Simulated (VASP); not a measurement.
# PbO in VASP: a series of runs

The runs below take PbO through single point, with r2SCAN.

All numbers are computed with VASP 6.6.1; they aren't measurements. Logs are shortened: lines on timing, memory, paths and dates and some standing lists are left out, and cuts for length are marked.

## 1. The cell of the first run

The structure is cubic, space group F-43m (No. 216). The conventional cell has a = 5.684 Å, b = 5.684 Å, c = 5.684 Å, α = 90.00°, β = 90.00°, γ = 90.00°. Pb (site symmetry -43m) has 4 O at 2.46 Å within 3.2 Å. Within 3.2 Å of O (site symmetry -43m) lie 4 Pb at 2.46 Å.

## 2. Single point, r2SCAN (strain +1.5%)

Contents of POSCAR:

```
PbO
1.0
    0.0000000000      2.8418779660      2.8418779660
    2.8418779660      0.0000000000      2.8418779660
    2.8418779660      2.8418779660      0.0000000000
Pb O
1 1
Direct
    0.0000000000      0.0000000000      0.0000000000
    0.2500000000      0.2500000000      0.2500000000
```

Contents of INCAR.step1:

```
SYSTEM = PbO
ALGO     = Normal         ! electronic algorithm
EDIFF    = 1E-5           ! SCF threshold, eV
ENCUT    = 660            ! plane-wave cutoff, eV
GGA      = PE             ! functional
GGA_COMPAT= .FALSE.      
ISMEAR   = 0              ! smearing method
LASPH    = .TRUE.         ! aspherical terms in the spheres
LCHARG   = .FALSE.        ! write CHGCAR
LREAL    = .FALSE.        ! projectors in reciprocal space
LWAVE    = .TRUE.         ! write WAVECAR
NBANDS   = 17             ! bands
NELM     = 120            ! most SCF steps
PREC     = Accurate       ! precision mode
SIGMA    = 0.01           ! smearing width, eV
```

Contents of INCAR.step2:

```
SYSTEM = PbO
ALGO     = Normal         ! electronic algorithm
EDIFF    = 1E-6           ! SCF threshold, eV
ENCUT    = 660            ! plane-wave cutoff, eV
GGA_COMPAT= .FALSE.      
ISIF     = 2              ! what is computed and relaxed
ISMEAR   = 0              ! smearing method
ISTART   = 1            
LASPH    = .TRUE.         ! aspherical terms in the spheres
LCHARG   = .TRUE.         ! write CHGCAR
LELF     = .TRUE.         ! ELF
LMIXTAU  = .TRUE.       
LREAL    = .FALSE.        ! projectors in reciprocal space
LVHAR    = .TRUE.       
LWAVE    = .FALSE.        ! write WAVECAR
METAGGA  = R2SCAN         ! meta-GGA
NBANDS   = 17             ! bands
NELM     = 120            ! most SCF steps
PREC     = Accurate       ! precision mode
SIGMA    = 0.01           ! smearing width, eV
```

Contents of KPOINTS:

```
k-points
0
G
  8 8 8
  0 0 0
```

Potentials or basis: VASP PAW PBE potentials, release 64 (Pb_d, O).

On the command line:

```
> cat potpaw_PBE.64/Pb_d/POTCAR potpaw_PBE.64/O/POTCAR > POTCAR
> cp INCAR.step1 INCAR
> mpirun -np 1 vasp_std > vasp.out
> cp INCAR.step2 INCAR
> mpirun -np 1 vasp_std > vasp.out
```

OUTCAR:

```text
SYSTEM = PbO
   EDIFF = 1E-6
   ENCUT = 660
   ISIF = 2
   ISMEAR = 0
   ISTART = 1
   LASPH = .TRUE.
   LREAL = .FALSE.
   METAGGA = R2SCAN
   NELM = 120
   PREC = Accurate

 ion  position               nearest neighbor table
   1  0.000  0.000  0.000-   2 2.46   2 2.46   2 2.46   2 2.46
   2  0.250  0.250  0.250-   1 2.46   1 2.46   1 2.46   1 2.46

  LATTYP: Found a face centered cubic cell.
 ALAT       =     5.6837559320

  Lattice vectors:

 A1 = (   0.0000000000,   2.8418779660,   2.8418779660)
 A2 = (   2.8418779660,   0.0000000000,   2.8418779660)
 A3 = (   2.8418779660,   2.8418779660,   0.0000000000)

Analysis of symmetry for initial positions (statically):
=====================================================================
 Subroutine PRICEL returns:
 Original cell was already a primitive cell.

 Routine SETGRP: Setting up the symmetry group for a
 face centered cubic supercell.

 Subroutine GETGRP returns: Found 24 space group operations
 (whereof 24 operations were pure point group operations)
 out of a pool of 48 trial point group operations.

The static configuration has the point symmetry T_d .

Analysis of symmetry for dynamics (positions and initial velocities):
=====================================================================
 Subroutine PRICEL returns:
 Original cell was already a primitive cell.

 Routine SETGRP: Setting up the symmetry group for a
 face centered cubic supercell.

 Subroutine GETGRP returns: Found 24 space group operations
 (whereof 24 operations were pure point group operations)
 out of a pool of 48 trial point group operations.

The dynamic configuration has the point symmetry T_d .

 Subroutine INISYM returns: Found 24 space group operations
 (whereof 24 operations are pure point group operations),
 and found     1 'primitive' translations

----------------------------------------------------------------------------------------

                                     Primitive cell

  volume of cell :      45.9035

  direct lattice vectors                    reciprocal lattice vectors
     0.000000000  2.841877966  2.841877966    -0.175939997  0.175939997  0.175939997
     2.841877966  0.000000000  2.841877966     0.175939997 -0.175939997  0.175939997
     2.841877966  2.841877966  0.000000000     0.175939997  0.175939997 -0.175939997

  length of vectors
     4.019022362  4.019022362  4.019022362     0.304737013  0.304737013  0.304737013

  position of ions in fractional coordinates (direct lattice)
     0.000000000  0.000000000  0.000000000
     0.250000000  0.250000000  0.250000000

  ion indices of the primitive-cell ions
   primitive index   ion index
                 1           1
                 2           2

----------------------------------------------------------------------------------------

 KPOINTS: k-points

Automatic generation of k-mesh.
 Grid dimensions read from file:
 generate k-points for:    8    8    8

 Generating k-lattice:

  Cartesian coordinates                     Fractional coordinates (reciprocal lattice)
    -0.021992500  0.021992500  0.021992500     0.125000000  0.000000000  0.000000000
     0.021992500 -0.021992500  0.021992500     0.000000000  0.125000000  0.000000000
     0.021992500  0.021992500 -0.021992500     0.000000000  0.000000000  0.125000000

  Length of vectors
     0.038092127  0.038092127  0.038092127

  Shift w.r.t. Gamma in fractional coordinates (k-lattice)
     0.000000000  0.000000000  0.000000000

 Subroutine IBZKPT returns following result:
 ===========================================

 Found     29 irreducible k-points:

 Following reciprocal coordinates:
            Coordinates               Weight
  0.000000  0.000000  0.000000      1.000000
  0.125000  0.000000  0.000000      8.000000
  0.250000  0.000000  0.000000      8.000000
  0.375000  0.000000  0.000000      8.000000
  0.500000  0.000000  0.000000      4.000000
  0.125000  0.125000  0.000000      6.000000
[... 16 lines left out ...]
  0.500000  0.250000  0.125000     48.000000
 -0.375000  0.250000  0.125000     24.000000
 [... further k-points ...]
   k-points           NKPTS =     29   k-points in BZ     NKDIM =     29   number of bands    NBANDS=     17
   number of dos      NEDOS =    301   number of ions     NIONS =      2
   total plane-waves  NPLWV =  46656
   dimension x,y,z NGX =    36 NGY =   36 NGZ =   36
   dimension x,y,z NGXF=    72 NGYF=   72 NGZF=   72
   ions per type =               1   1
   NGX,Y,Z   is equivalent  to a cutoff of  14.89, 14.89, 14.89 a.u.
   NGXF,Y,Z  is equivalent  to a cutoff of  29.78, 29.78, 29.78 a.u.
 SYSTEM =  PbO
   PREC   = accura    normal or accurate (medium, high low for compatibility)
   ISTART =      1    job   : 0-new  1-cont  2-samecut
   ICHARG =      0    charge: 1-file 2-atom 10-const
   ISPIN  =      1    spin polarized calculation?
   LNONCOLLINEAR =      F non collinear calculations
   LSORBIT =      F    spin-orbit coupling
   LASPH  =      T    aspherical Exc in radial PAW
   ENCUT  =  660.0 eV  48.51 Ry    6.96 a.u.   8.42  8.42  8.42*2*pi/ulx,y,z
   NELM   =    120;   NELMIN=  2; NELMDL=  0     # of ELM steps
   EDIFF  = 0.1E-05   stopping-criterion for ELM
   LREAL  =      F    real-space projection
   EDIFFG = 0.1E-04   stopping-criterion for IOM
   NSW    =      0    number of steps for IOM
   IBRION =     -1    ionic relax: 0-MD 1-quasi-New 2-CG
   NFREE  =      0    steps in history (QN), initial steepest desc. (CG)
   ISIF   =      2    stress and relaxation
   ISYM   =      2    0-nonsym 1-usesym 2-fastsym
   POTIM  = 0.5000    time-step for ionic-motion
   TEBEG  =    0.0;   TEEND  =   0.0 temperature during run
   PSTRESS=    0.0 pullay stress
   NELECT =      20.0000    total number of electrons
   NUPDOWN=      -1.0000    fix difference up-down
   EMIN   =  10.00;   EMAX   =-10.00  energy-range for DOS
   EFERMI =   0.00;   METHOD = LEGACY
   ISMEAR =     0;   SIGMA  =   0.01  broadening in eV -4-tet -1-fermi 0-gaus
   EFERMI_NEDOS =   21; number of points for ismear=-14 and -15
   IALGO  =     38    algorithm
   IMIX   =      4    mixing-type and parameters
     AMIX     =   0.40;   BMIX     =  1.00
     AMIX_MAG =   1.60;   BMIX_MAG =  1.00
  volume/ion in A,a.u.               =      22.95       154.89
  Fermi-wavevector in a.u.,A,eV,Ry     =   1.241088  2.345317 20.957062  1.540301
  Thomas-Fermi vector in A             =   2.375501
   LORBIT       =      0    0 simple, 1 ext, 2 COOP (PROOUT), +10 PAW based schemes
   METAGGA = R2SCAN    functional components
   LHFCALC =     F    Hartree Fock is set to
   AEXX    =    0.0000 exact exchange contribution
   IVDW    =     0    specifies the selected vdW correction
   LEPSILON=     F    determine dielectric tensor
   LRPA    =     F    only Hartree local field effects (RPA)
 non-spin polarized calculation
 Gauss-broadening in eV      SIGMA  =   0.01
  energy-cutoff  :      660.00
  volume of cell :       45.90
 maximum number of plane-waves:      1807
 NGX is ok and might be reduce to    36

 number of electron      20.0000001 magnetization

 Free energy of the ion-electron system (eV)
  ---------------------------------------------------
  ext. energy  EPLUGINS =         0.00000000
  ---------------------------------------------------
  free energy    TOTEN  =       -64.15533801 eV

  energy without entropy =      -64.15533801  energy(sigma->0) =      -64.15533801

 E-fermi :   4.1283     XC(G=0):  -9.6996

 val. band max:        3.9813509412   @ k =  -0.2500   0.5000   0.2500
 cond. band min:       4.7095170461   @ k =   0.5000   0.5000   0.0000
 fundamental gap:      0.7281661049
 Fermi energy:         4.1282691482

 k-point     1 :       0.0000    0.0000    0.0000
  band No.  band energies     occupation
      1     -14.4103      2.00000
      2     -12.9245      2.00000
      3     -12.9245      2.00000
      4     -12.9245      2.00000
      5     -12.8441      2.00000
      6     -12.8441      2.00000
[... 9 lines left out ...]
     16      16.4751      0.00000
     17      16.4751      0.00000

 k-point     2 :       0.1250    0.0000    0.0000
  band No.  band energies     occupation
      1     -14.4245      2.00000
      2     -12.9166      2.00000
      3     -12.9166      2.00000
      4     -12.8468      2.00000
      5     -12.8438      2.00000
      6     -12.8438      2.00000
[... 9 lines left out ...]
     16      16.1245      0.00000
     17      16.1245      0.00000

 k-point     3 :       0.2500    0.0000    0.0000
  band No.  band energies     occupation
      1     -14.4603      2.00000
      2     -12.9041      2.00000
      3     -12.9041      2.00000
      4     -12.8361      2.00000
      5     -12.8361      2.00000
      6     -12.6469      2.00000
[... 9 lines left out ...]
     16      15.8532      0.00000
     17      16.6635      0.00000

 k-point     4 :       0.3750    0.0000    0.0000
  band No.  band energies     occupation
      1     -14.4973      2.00000
      2     -12.9016      2.00000
      3     -12.9016      2.00000
      4     -12.8180      2.00000
      5     -12.8180      2.00000
      6     -12.4282      2.00000
[... 9 lines left out ...]
     16      16.0260      0.00000
     17      17.1473      0.00000

 k-point     5 :       0.5000    0.0000    0.0000
  band No.  band energies     occupation
      1     -14.5128      2.00000
      2     -12.9027      2.00000
      3     -12.9027      2.00000
      4     -12.8084      2.00000
      5     -12.8084      2.00000
      6     -12.3314      2.00000
[... 9 lines left out ...]
     16      16.2150      0.00000
     17      16.9101      0.00000

 k-point     6 :       0.1250    0.1250    0.0000
  band No.  band energies     occupation
      1     -14.4291      2.00000
      2     -12.9081      2.00000
      3     -12.9081      2.00000
      4     -12.8545      2.00000
      5     -12.8387      2.00000
      6     -12.8273      2.00000
[... 9 lines left out ...]
     16      17.1707      0.00000
     17      17.1707      0.00000
[... 281 lines left out ...]
 k-point    21 :       0.5000    0.5000    0.0000
  band No.  band energies     occupation
      1     -14.5393      2.00000
      2     -12.8993      2.00000
      3     -12.8083      2.00000
      4     -12.8083      2.00000
      5     -12.8067      2.00000
      6     -12.2211      2.00000
[... 9 lines left out ...]
     16      20.3739      0.00000
     17      20.6963      0.00000

 k-point    22 :       0.3750    0.2500    0.1250
  band No.  band energies     occupation
      1     -14.4843      2.00000
      2     -12.8878      2.00000
      3     -12.8771      2.00000
      4     -12.8553      2.00000
      5     -12.8232      2.00000
      6     -12.5050      2.00000
[... 9 lines left out ...]
     16      16.9644      0.00000
     17      18.4094      0.00000

 k-point    23 :       0.5000    0.2500    0.1250
  band No.  band energies     occupation
      1     -14.5110      2.00000
      2     -12.8928      2.00000
      3     -12.8697      2.00000
      4     -12.8416      2.00000
      5     -12.8165      2.00000
      6     -12.3186      2.00000
[... 9 lines left out ...]
     16      17.0013      0.00000
     17      18.7704      0.00000

 k-point    24 :      -0.3750    0.2500    0.1250
  band No.  band energies     occupation
      1     -14.5220      2.00000
      2     -12.8962      2.00000
      3     -12.8685      2.00000
      4     -12.8335      2.00000
      5     -12.8135      2.00000
      6     -12.2368      2.00000
[... 9 lines left out ...]
     16      17.2774      0.00000
     17      18.8417      0.00000

 [... further k-points ...]

------------------------ aborting loop because EDIFF is reached ----------------------------------------

  FORCE on cell =-STRESS in cart. coord.  units (eV):
  Direction    XX          YY          ZZ          XY          YZ          ZX
  --------------------------------------------------------------------------------------
  -------------------------------------------------------------------------------------
  Total       -0.7902224     -0.7902224     -0.7902224     -0.0000000      0.0000000      0.0000000
  in kB      -27.5812317    -27.5812317    -27.5812317     -0.0000000      0.0000000      0.0000000
  external PRESSURE =     -27.5812317 kB  Pullay stress =       0.0000000 kB

 VOLUME and BASIS-vectors are now :
 -----------------------------------------------------------------------------
  energy-cutoff  :      660.00
  volume of cell :       45.90
      direct lattice vectors                 reciprocal lattice vectors
     0.000000000  2.841877966  2.841877966    -0.175939997  0.175939997  0.175939997
     2.841877966  0.000000000  2.841877966     0.175939997 -0.175939997  0.175939997
     2.841877966  2.841877966  0.000000000     0.175939997  0.175939997 -0.175939997

 POSITION                                       TOTAL-FORCE (eV/Angst)
 -----------------------------------------------------------------------------------
      0.00000      0.00000      0.00000        -0.000000     -0.000000     -0.000000
      1.42094      1.42094      1.42094         0.000000      0.000000      0.000000
 -----------------------------------------------------------------------------------
    total drift:                               -0.000000     -0.000000     -0.000000

  FREE ENERGIE OF THE ION-ELECTRON SYSTEM (eV)
  ---------------------------------------------------
  free  energy   TOTEN  =       -64.1553380092 eV

  energy  without entropy=      -64.1553380092  energy(sigma->0) =      -64.15533801
```

Wall time 3.6 min (1 thread of Intel Xeon 8481C, shared host); peak memory 0.22 GiB.

What came out:

```
Free energy            : -64.1553 eV
Pressure               : -2.8 GPa
Band gap on the k mesh : 0.73 eV (least direct gap 0.91 eV)
```

Caveat: the cell differs from its parent crystal (strain +1.5%); the structure was generated, so it needn't be the stable form of PbO; the PAW data sets were made with another functional, which shifts forces and pressure a little; spin-orbit coupling is left out, which moves the levels of the heavy elements. A k mesh can miss the band edges.

## 3. Single point, r2SCAN (shear xy strain -2.2%)

Contents of POSCAR:

```
PbO
1.0
   -0.0310664225      2.7987768033      2.7987768033
    2.7987768033     -0.0310664225      2.7987768033
    2.7677103807      2.7677103807      0.0000000000
Pb O
1 1
Direct
   -0.0016284726     -0.0016284726      0.0016284726
    0.2516284726      0.2516284726      0.2483715274
```

Contents of INCAR.step1:

```
PREC = Accurate
ENCUT = 660
ISMEAR = 0
SIGMA = 0.01
LREAL = False
LASPH = True
NELM = 120
NBANDS = 17
GGA = PE
ALGO = Normal
EDIFF = 1E-5
LWAVE = True
LCHARG = False
GGA_COMPAT = False
```

Contents of INCAR.step2:

```
PREC = Accurate
ENCUT = 660
EDIFF = 1E-6
ISMEAR = 0
SIGMA = 0.01
LREAL = False
LASPH = True
NELM = 120
ALGO = Normal
ISIF = 2
LWAVE = False
LCHARG = False
METAGGA = R2SCAN
LMIXTAU = True
NBANDS = 17
ISTART = 1
GGA_COMPAT = False
```

Contents of KPOINTS:

```
regular mesh
0
Gamma
  8 8 8
```

Potentials or basis: VASP PAW PBE potentials, release 64 (Pb_d, O).

On the command line:

```
> cat potpaw_PBE.64/Pb_d/POTCAR potpaw_PBE.64/O/POTCAR > POTCAR
> cp INCAR.step1 INCAR
> mpirun -np 1 vasp_std > vasp.out
> cp INCAR.step2 INCAR
> mpirun -np 1 vasp_std > vasp.out
```

Wall time 5.7 min (1 thread of Intel Xeon 8481C, shared host); peak memory 0.28 GiB.

Results (log left out):

```yaml
Free_energy: -64.1712 eV
Pressure: 0.2 GPa
Largest_force: 0.004 eV/Å
Band_gap_on_the_k_mesh: 0.61 eV (least direct gap 0.79 eV)
```

Forces on the atoms (eV/Å):
```
Pb   0.000  0.000 -0.004
O    0.000  0.000  0.004
```

Stress tensor (GPa, compression positive):
```
 0.23 -0.28  0.00
-0.28  0.23  0.00
 0.00  0.00  0.20
```

Levels at points of the mesh, in eV from the valence-band top:
```
           k point  band 8  band 9  band 10  band 11  band 12  band 13
(0.00, 0.00, 0.00)   -2.43   -2.41    -2.40     5.49     5.62     5.76
(0.50, 0.00, 0.00)   -2.88   -2.86    -2.18     2.56     5.88     5.90
(0.50, 0.50, 0.00)   -3.73   -3.61    -0.21     0.64     6.16     6.34
(0.00, 0.00, 0.50)   -2.91   -2.89    -2.29     2.64     5.75     5.77
(0.50, 0.00, 0.50)   -3.67   -3.67    -0.18     0.61     6.22     6.25
```

Caveat: the cell differs from its parent crystal (shear xy strain -2.2%); the structure was generated, so it needn't be the stable form of PbO; the PAW data sets were made with another functional, which shifts forces and pressure a little; spin-orbit coupling is left out, which moves the levels of the heavy elements. A k mesh can miss the band edges.
